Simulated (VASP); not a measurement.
Ti8O17 (a cell with a defect), 25 atoms in the cell. The cell holds a defect, 25 atoms: a = 7.597 Å, b = 7.597 Å, c = 5.545 Å, α = 110.03°, β = 110.03°, γ = 90.00°. 

```yaml
Program: VASP 6.6.1
Task: single point
Functional: PBE
Potentials_or_basis: VASP PAW PBE potentials, release 64 (Ti_sv, O)
Cutoff: 520 eV
k_mesh: 1 × 1 × 1, shifted
Occupations: fermi-dirac, width 0.01 eV
Spin: no spin polarisation
Dipole_correction: no
Charge: -2
Further_INCAR_settings: ALGO = Normal; EDIFF = 1e-06; NBANDS = 117; NELECT = 200.0
```

Potentials or basis: VASP PAW PBE potentials, release 64 (Ti_sv, O).

Launch:

```console
$ cat potpaw_PBE.64/Ti_sv/POTCAR potpaw_PBE.64/O/POTCAR > POTCAR
$ mpirun -np 1 vasp_std > vasp.out
```

Hardware: 1 thread of Intel Xeon 8481C, on a shared host.

Problem. Estimate the wall time of this run.

Solution. Wall time 2.5 min on 1 thread of Intel Xeon 8481C (shared host), peak memory 0.36 GiB. Counts: scf iterations 20, k points 1.
